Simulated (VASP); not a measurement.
Co, 2 atoms in the cell. It takes space group P6_3/mmc (No. 194, hexagonal). Conventional cell: a = 2.472 Å, b = 2.472 Å, c = 4.021 Å, α = 90.00°, β = 90.00°, γ = 120.00°. Within 3.3 Å of Co (site symmetry -6m2) lie 12 Co at 2.47 Å. 

* Program: VASP 6.6.1
* Task: relaxation of cell and atoms
* Functional: PBE
* Potentials or basis: VASP PAW PBE potentials, release 64 (Co)
* Cutoff: 600 eV
* k mesh: 12 × 12 × 7
* Occupations: fermi-dirac, width 0.05 eV
* Spin: collinear spin, ferromagnetic start
* Starting moments: [2.0, 2.0] μB
* Target pressure: 5 GPa
* Dipole correction: no
* Further INCAR settings: ALGO = Normal; EDIFF = 1e-07; IBRION = 2; EDIFFG = -0.02; NSW = 80; ISIF = 3

Potentials or basis: VASP PAW PBE potentials, release 64 (Co).

Run with:

```sh
$ cat potpaw_PBE.64/Co/POTCAR > POTCAR
$ mpirun -np 1 vasp_std > vasp.out
```

Hardware: 1 thread of AMD EPYC 9R45 96-Core Processor (Zen 5) (shared host).

How long does it take, and how much memory?

It took 69 s on 1 thread of AMD EPYC 9R45 96-Core Processor (Zen 5), on a shared host, peak memory 0.15 GiB. Counts: scf iterations 44, k points 76, ion steps 4.
